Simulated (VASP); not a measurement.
# Mn (Fd-3m) in VASP: a series of runs

The runs below take Mn through single point, with revPBE.

Program: VASP 6.6.1. These are calculated values, not measurements. Logs are shortened: lines on timing, memory, paths and dates and some standing lists are left out, and cuts for length are marked.

## Step 1: The cell of the first run

The structure is cubic, space group Fd-3m (No. 227). Conventional cell: a = 4.982 Å, b = 4.982 Å, c = 4.982 Å, α = 90.00°, β = 90.00°, γ = 90.00°. Within 2.9 Å of Mn (site symmetry -43m) lie 4 Mn at 2.16 Å.

This isn't the form of Mn at room conditions, which is a 58-atom cubic cell.

## Step 2: Single point, revPBE (15.46 Å³/atom)

Input file INCAR:

```
PREC = Accurate
ENCUT = 500
EDIFF = 1E-6
ISMEAR = -1
SIGMA = 0.1
LREAL = F
LASPH = T
NELM = 120
ALGO = Normal
ISIF = 2
LWAVE = F
LCHARG = F
GGA = RE
NBANDS = 20
GGA_COMPAT = F
```

Input file KPOINTS:

```
Automatic mesh
0
Gamma
  12 12 12
```

Input file POSCAR:

```
Mn
1.0
    0.0000000000      2.4909911999      2.4909911999
    2.4909911999      0.0000000000      2.4909911999
    2.4909911999      2.4909911999      0.0000000000
Mn
2
Direct
    0.1250000000      0.1250000000      0.1250000000
    0.8750000000      0.8750000000      0.8750000000
```

Potentials or basis: VASP PAW PBE potentials, release 64 (Mn_pv).

Launch:

```
> cat potpaw_PBE.64/Mn_pv/POTCAR > POTCAR
> mpirun -np 1 vasp_std > vasp.out
```

OUTCAR:

```text
PREC = Accurate
   ENCUT = 500
   EDIFF = 1E-6
   ISMEAR = -1
   LREAL = F
   LASPH = T
   NELM = 120
   ISIF = 2
   GGA = RE

 ion  position               nearest neighbor table
   1  0.125  0.125  0.125-   2 2.16   2 2.16   2 2.16   2 2.16
   2  0.875  0.875  0.875-   1 2.16   1 2.16   1 2.16   1 2.16

  LATTYP: Found a face centered cubic cell.
 ALAT       =     4.9819823998

  Lattice vectors:

 A1 = (   0.0000000000,   2.4909911999,   2.4909911999)
 A2 = (   2.4909911999,   0.0000000000,   2.4909911999)
 A3 = (   2.4909911999,   2.4909911999,   0.0000000000)

Analysis of symmetry for initial positions (statically):
=====================================================================
 Subroutine PRICEL returns:
 Original cell was already a primitive cell.

 Routine SETGRP: Setting up the symmetry group for a
 face centered cubic supercell.

 Subroutine GETGRP returns: Found 48 space group operations
 (whereof 12 operations were pure point group operations)
 out of a pool of 48 trial point group operations.

The static configuration has the point symmetry D_3d.
 The point group associated with its full space group is O_h .

Analysis of symmetry for dynamics (positions and initial velocities):
=====================================================================
 Subroutine PRICEL returns:
 Original cell was already a primitive cell.

 Routine SETGRP: Setting up the symmetry group for a
 face centered cubic supercell.

 Subroutine GETGRP returns: Found 48 space group operations
 (whereof 12 operations were pure point group operations)
 out of a pool of 48 trial point group operations.

The dynamic configuration has the point symmetry D_3d.
 The point group associated with its full space group is O_h .

 Subroutine INISYM returns: Found 48 space group operations
 (whereof 12 operations are pure point group operations),
 and found     1 'primitive' translations

----------------------------------------------------------------------------------------

                                     Primitive cell

  volume of cell :      30.9134

  direct lattice vectors                    reciprocal lattice vectors
     0.000000000  2.490991200  2.490991200    -0.200723310  0.200723310  0.200723310
     2.490991200  0.000000000  2.490991200     0.200723310 -0.200723310  0.200723310
     2.490991200  2.490991200  0.000000000     0.200723310  0.200723310 -0.200723310

  length of vectors
     3.522793539  3.522793539  3.522793539     0.347662972  0.347662972  0.347662972

  position of ions in fractional coordinates (direct lattice)
     0.125000000  0.125000000  0.125000000
     0.875000000  0.875000000  0.875000000

  ion indices of the primitive-cell ions
   primitive index   ion index
                 1           1
                 2           2

----------------------------------------------------------------------------------------

 KPOINTS: Automatic mesh

Automatic generation of k-mesh.
 Grid dimensions read from file:
 generate k-points for:   12   12   12

 Generating k-lattice:

  Cartesian coordinates                     Fractional coordinates (reciprocal lattice)
    -0.016726943  0.016726943  0.016726943     0.083333333  0.000000000  0.000000000
     0.016726943 -0.016726943  0.016726943     0.000000000  0.083333333  0.000000000
     0.016726943  0.016726943 -0.016726943     0.000000000  0.000000000  0.083333333

  Length of vectors
     0.028971914  0.028971914  0.028971914

  Shift w.r.t. Gamma in fractional coordinates (k-lattice)
     0.000000000  0.000000000  0.000000000

 Subroutine IBZKPT returns following result:
 ===========================================

 Found     72 irreducible k-points:

 Following reciprocal coordinates:
            Coordinates               Weight
  0.000000  0.000000  0.000000      1.000000
  0.083333  0.000000  0.000000      8.000000
  0.166667  0.000000  0.000000      8.000000
  0.250000  0.000000  0.000000      8.000000
  0.333333  0.000000  0.000000      8.000000
  0.416667  0.000000  0.000000      8.000000
[... 16 lines left out ...]
  0.500000  0.166667  0.000000     24.000000
 -0.416667  0.166667  0.000000     24.000000
 [... further k-points ...]
   k-points           NKPTS =     72   k-points in BZ     NKDIM =     72   number of bands    NBANDS=     20
   number of dos      NEDOS =    301   number of ions     NIONS =      2
   total plane-waves  NPLWV =  21952
   dimension x,y,z NGX =    28 NGY =   28 NGZ =   28
   dimension x,y,z NGXF=    56 NGYF=   56 NGZF=   56
   ions per type =               2
   NGX,Y,Z   is equivalent  to a cutoff of  13.21, 13.21, 13.21 a.u.
   NGXF,Y,Z  is equivalent  to a cutoff of  26.43, 26.43, 26.43 a.u.
 SYSTEM =  unknown system
   PREC   = accura    normal or accurate (medium, high low for compatibility)
   ISTART =      0    job   : 0-new  1-cont  2-samecut
   ICHARG =      2    charge: 1-file 2-atom 10-const
   ISPIN  =      1    spin polarized calculation?
   LNONCOLLINEAR =      F non collinear calculations
   LSORBIT =      F    spin-orbit coupling
   LASPH  =      T    aspherical Exc in radial PAW
   ENCUT  =  500.0 eV  36.75 Ry    6.06 a.u.   6.42  6.42  6.42*2*pi/ulx,y,z
   NELM   =    120;   NELMIN=  2; NELMDL= -5     # of ELM steps
   EDIFF  = 0.1E-05   stopping-criterion for ELM
   LREAL  =      F    real-space projection
   EDIFFG = 0.1E-04   stopping-criterion for IOM
   NSW    =      0    number of steps for IOM
   IBRION =     -1    ionic relax: 0-MD 1-quasi-New 2-CG
   NFREE  =      0    steps in history (QN), initial steepest desc. (CG)
   ISIF   =      2    stress and relaxation
   ISYM   =      2    0-nonsym 1-usesym 2-fastsym
   POTIM  = 0.5000    time-step for ionic-motion
   TEBEG  =    0.0;   TEEND  =   0.0 temperature during run
   PSTRESS=    0.0 pullay stress
   NELECT =      26.0000    total number of electrons
   NUPDOWN=      -1.0000    fix difference up-down
   EMIN   =  10.00;   EMAX   =-10.00  energy-range for DOS
   EFERMI =   0.00;   METHOD = LEGACY
   ISMEAR =    -1;   SIGMA  =   0.10  broadening in eV -4-tet -1-fermi 0-gaus
   EFERMI_NEDOS =   21; number of points for ismear=-14 and -15
   IALGO  =     38    algorithm
   IMIX   =      4    mixing-type and parameters
     AMIX     =   0.40;   BMIX     =  1.00
     AMIX_MAG =   1.60;   BMIX_MAG =  1.00
  volume/ion in A,a.u.               =      15.46       104.31
  Fermi-wavevector in a.u.,A,eV,Ry     =   1.545315  2.920222 32.490702  2.387999
  Thomas-Fermi vector in A             =   2.650711
   LORBIT       =      0    0 simple, 1 ext, 2 COOP (PROOUT), +10 PAW based schemes
   GGA     = RE    functional components
   LHFCALC =     F    Hartree Fock is set to
   AEXX    =    0.0000 exact exchange contribution
   IVDW    =     0    specifies the selected vdW correction
   LEPSILON=     F    determine dielectric tensor
   LRPA    =     F    only Hartree local field effects (RPA)
 non-spin polarized calculation
  energy-cutoff  :      500.00
  volume of cell :       30.91
 maximum number of plane-waves:       817
 NGX is ok and might be reduce to    28

 number of electron      25.9999980 magnetization

 Free energy of the ion-electron system (eV)
  ---------------------------------------------------
  ext. energy  EPLUGINS =         0.00000000
  ---------------------------------------------------
  free energy    TOTEN  =       -14.40642854 eV

  energy without entropy =      -14.33972395  energy(sigma->0) =      -14.37307624

 E-fermi :   5.9629     XC(G=0): -11.5109

 val. band max:        5.9552047658   @ k =  -0.3333   0.4167   0.1667
 cond. band min:       5.9630013725   @ k =  -0.4167   0.5000   0.0833
 fundamental gap:      0.0077966067
 Fermi energy:         5.9628920000

 k-point     1 :       0.0000    0.0000    0.0000
  band No.  band energies     occupation
      1     -41.9652      2.00000
      2     -41.9652      2.00000
      3     -41.9652      2.00000
      4     -41.2857      2.00000
      5     -41.2857      2.00000
      6     -41.2857      2.00000
[... 12 lines left out ...]
     19      20.2605      0.00000
     20      20.2605      0.00000

 k-point     2 :       0.0833    0.0000    0.0000
  band No.  band energies     occupation
      1     -41.9712      2.00000
      2     -41.9712      2.00000
      3     -41.9652      2.00000
      4     -41.2874      2.00000
      5     -41.2800      2.00000
      6     -41.2800      2.00000
[... 12 lines left out ...]
     19      19.4803      0.00000
     20      19.4803      0.00000

 k-point     3 :       0.1667    0.0000    0.0000
  band No.  band energies     occupation
      1     -41.9868      2.00000
      2     -41.9868      2.00000
      3     -41.9646      2.00000
      4     -41.2913      2.00000
      5     -41.2645      2.00000
      6     -41.2645      2.00000
[... 12 lines left out ...]
     19      18.6747      0.00000
     20      18.6747      0.00000

 k-point     4 :       0.2500    0.0000    0.0000
  band No.  band energies     occupation
      1     -42.0069      2.00000
      2     -42.0069      2.00000
      3     -41.9640      2.00000
      4     -41.2964      2.00000
      5     -41.2443      2.00000
      6     -41.2443      2.00000
[... 12 lines left out ...]
     19      17.9912      0.00000
     20      17.9912      0.00000

 k-point     5 :       0.3333    0.0000    0.0000
  band No.  band energies     occupation
      1     -42.0260      2.00000
      2     -42.0260      2.00000
      3     -41.9638      2.00000
      4     -41.3008      2.00000
      5     -41.2251      2.00000
      6     -41.2251      2.00000
[... 12 lines left out ...]
     19      17.4506      0.00000
     20      17.4506      0.00000

 k-point     6 :       0.4167    0.0000    0.0000
  band No.  band energies     occupation
      1     -42.0394      2.00000
      2     -42.0394      2.00000
      3     -41.9640      2.00000
      4     -41.3039      2.00000
      5     -41.2116      2.00000
      6     -41.2116      2.00000
[... 12 lines left out ...]
     19      17.0943      0.00000
     20      17.0943      0.00000

 k-point     7 :       0.5000    0.0000    0.0000
  band No.  band energies     occupation
      1     -42.0442      2.00000
      2     -42.0442      2.00000
      3     -41.9642      2.00000
      4     -41.3049      2.00000
      5     -41.2069      2.00000
      6     -41.2068      2.00000
[... 12 lines left out ...]
     19      16.9687      0.00000
     20      16.9687      0.00000
[... 277 lines left out ...]
 k-point    20 :       0.2500    0.1667    0.0000
  band No.  band energies     occupation
      1     -42.0328      2.00000
      2     -42.0317      2.00000
      3     -41.9024      2.00000
      4     -41.3570      2.00000
      5     -41.2199      2.00000
      6     -41.2193      2.00000
[... 12 lines left out ...]
     19      15.6992      0.00000
     20      17.4946      0.00000

 k-point    21 :       0.3333    0.1667    0.0000
  band No.  band energies     occupation
      1     -42.0577      2.00000
      2     -42.0502      2.00000
      3     -41.8852      2.00000
      4     -41.3763      2.00000
      5     -41.2013      2.00000
      6     -41.1964      2.00000
[... 12 lines left out ...]
     19      15.1466      0.00000
     20      16.3218      0.00000

 k-point    22 :       0.4167    0.1667    0.0000
  band No.  band energies     occupation
      1     -42.0814      2.00000
      2     -42.0624      2.00000
      3     -41.8717      2.00000
      4     -41.3912      2.00000
      5     -41.1891      2.00000
      6     -41.1749      2.00000
[... 12 lines left out ...]
     19      14.9233      0.00000
     20      15.2849      0.00000

 k-point    23 :       0.5000    0.1667    0.0000
  band No.  band energies     occupation
      1     -42.0987      2.00000
      2     -42.0656      2.00000
      3     -41.8652      2.00000
      4     -41.3982      2.00000
      5     -41.1858      2.00000
      6     -41.1594      2.00000
[... 12 lines left out ...]
     19      14.4697      0.00000
     20      15.0847      0.00000

 k-point    24 :      -0.4167    0.1667    0.0000
  band No.  band energies     occupation
      1     -42.1051      2.00000
      2     -42.0591      2.00000
      3     -41.8686      2.00000
      4     -41.3945      2.00000
      5     -41.1921      2.00000
      6     -41.1535      2.00000
[... 12 lines left out ...]
     19      13.9415      0.00000
     20      15.6412      0.00000

 [... further k-points ...]

------------------------ aborting loop because EDIFF is reached ----------------------------------------

  FORCE on cell =-STRESS in cart. coord.  units (eV):
  Direction    XX          YY          ZZ          XY          YZ          ZX
  --------------------------------------------------------------------------------------
  -------------------------------------------------------------------------------------
  Total        0.0699896      0.0699896      0.0699896      0.0000000      0.0000000     -0.0000000
  in kB        3.6274166      3.6274166      3.6274166      0.0000000      0.0000000     -0.0000000
  external PRESSURE =       3.6274166 kB  Pullay stress =       0.0000000 kB

 VOLUME and BASIS-vectors are now :
 -----------------------------------------------------------------------------
  energy-cutoff  :      500.00
  volume of cell :       30.91
      direct lattice vectors                 reciprocal lattice vectors
     0.000000000  2.490991200  2.490991200    -0.200723310  0.200723310  0.200723310
     2.490991200  0.000000000  2.490991200     0.200723310 -0.200723310  0.200723310
     2.490991200  2.490991200  0.000000000     0.200723310  0.200723310 -0.200723310

 POSITION                                       TOTAL-FORCE (eV/Angst)
 -----------------------------------------------------------------------------------
      0.62275      0.62275      0.62275         0.000000     -0.000000     -0.000000
      4.35923      4.35923      4.35923        -0.000000      0.000000      0.000000
 -----------------------------------------------------------------------------------
    total drift:                                0.000000      0.000000     -0.000000

  FREE ENERGIE OF THE ION-ELECTRON SYSTEM (eV)
  ---------------------------------------------------
  free  energy   TOTEN  =       -14.4064285392 eV

  energy  without entropy=      -14.3397239504  energy(sigma->0) =      -14.37307624
```

Wall time 52 s (1 thread of Intel Xeon (Emerald Rapids), shared host); peak memory 0.17 GiB.

Results:

```yaml
Free_energy: -14.4064 eV
Pressure: 0.4 GPa
Band_gap_on_the_k_mesh: zero (bands 13 and 14 overlap by 0.70 eV)
```

Caveat: the PAW data sets were made with another functional, which shifts forces and pressure a little; the run has no spin polarisation.

## Step 3: Single point, revPBE (16.69 Å³/atom)

This run uses another cell than the first one, of 16.69 Å³/atom.

Input file INCAR:

```
ALGO = Normal
EDIFF = 1E-6
ENCUT = 500
GGA = RE
GGA_COMPAT = False
ISIF = 2
ISMEAR = -1
LASPH = True
LCHARG = True
LELF = True
LREAL = False
LVHAR = True
LWAVE = False
NBANDS = 20
NELM = 120
PREC = Accurate
SIGMA = 0.1
```

Input file KPOINTS:

```
k-points
0
Gamma
  12 12 12
```

Input file POSCAR:

```
Mn
1.0
    0.0000000000      2.5557210211      2.5557210211
    2.5557210211      0.0000000000      2.5557210211
    2.5557210211      2.5557210211      0.0000000000
Mn
2
Direct
    0.1250000000      0.1250000000      0.1250000000
    0.8750000000      0.8750000000      0.8750000000
```

Potentials or basis: VASP PAW PBE potentials, release 64 (Mn_pv).

Launch:

```
> cat potpaw_PBE.64/Mn_pv/POTCAR > POTCAR
> mpirun -np 1 vasp_std > vasp.out
```

Run time: 50 s. Hardware: 1 thread of Intel Xeon 8481C, shared host; peak memory 0.18 GiB.

Results (log left out):

| Item | Value |
| --- | --- |
| Free energy | -14.3389 eV |
| Pressure | -8.8 GPa |
| Band gap on the k mesh | zero (bands 13 and 14 overlap by 0.66 eV) |

Levels at points of the mesh, in eV from the Fermi level:
```tsv
k point	band 10	band 11	band 12	band 13	band 14	band 15	band 16	band 17
(0.00, 0.00, 0.00)	-1.55	-1.55	-1.55	0.38	0.38	0.38	1.97	1.97
(0.50, 0.00, 0.00)	-1.70	-1.55	-1.55	-0.51	0.93	0.93	1.72	1.72
(0.50, 0.50, 0.00)	-1.47	-0.71	-0.71	0.08	0.08	1.92	1.92	3.18
```

Caveat: the cell stands under tension; the PAW data sets were made with another functional, which shifts forces and pressure a little; the run has no spin polarisation. Spin polarisation is off, so any magnetic state and its effect on volume and gap are missing.

## Step 4: Single point, revPBE

Input file INCAR:

```
ALGO = Normal
EDIFF = 1E-6
ENCUT = 500
GGA = RE
GGA_COMPAT = F
ISIF = 2
ISMEAR = -1
LASPH = T
LCHARG = F
LREAL = F
LWAVE = F
NBANDS = 20
NELM = 120
PREC = Accurate
SIGMA = 0.1
```

Input file KPOINTS:

```
k-points
0
Gamma
  11 11 11
```

Input file POSCAR:

```
Mn
1.0
    0.0000000000      2.4909911999      2.4909911999
    2.4909911999      0.0000000000      2.4909911999
    2.4909911999      2.4909911999      0.0000000000
Mn
2
Direct
    0.1250000000      0.1250000000      0.1250000000
    0.8750000000      0.8750000000      0.8750000000
```

Launch:

```
> cat potpaw_PBE.64/Mn_pv/POTCAR > POTCAR
> mpirun -np 1 vasp_std > vasp.out
```

Wall time 34 s (1 thread of Intel Xeon 8481C, shared host); peak memory 0.17 GiB.

The run converged. Its results:

* Free energy: -14.4068 eV
* Pressure: 0.4 GPa
* Band gap on the k mesh: zero (bands 13 and 14 overlap by 0.57 eV)

Levels at points of the mesh, in eV from the Fermi level:
```tsv
k point	band 9	band 10	band 11	band 12	band 13	band 14	band 15	band 16	band 17	band 18
(0.00, 0.00, 0.00)	-2.04	-1.68	-1.68	-1.68	0.42	0.42	0.42	2.19	2.19	14.30
```

Caveat: the PAW data sets were made with another functional, which shifts forces and pressure a little; the run has no spin polarisation. Spin polarisation is off, so any magnetic state and its effect on volume and gap are missing.

## Step 5: Overview

| cell | k mesh | gap on the mesh (eV) | pressure (GPa) |
| --- | --- | --- | --- |
| a = 3.523 Å, angles 60.0°, 2 atoms | 12 × 12 × 12 | none | 0.4 |
| a = 3.614 Å, angles 60.0°, 2 atoms | 12 × 12 × 12 | none | -8.8 |
| a = 3.523 Å, angles 60.0°, 2 atoms | 11 × 11 × 11 | none | 0.4 |

Alike in all rows: task single point; level revPBE; potentials or basis VASP PAW PBE potentials, release 64 (Mn_pv); no spin polarisation; cutoff (eV) 500; smearing fermi-dirac 0.1 eV.

Caveats: the PAW data sets were made with another functional, which shifts forces and pressure a little; the run has no spin polarisation; the cell stands under tension (at least some runs).

Absolute energies hang on the potentials; compare differences alone.
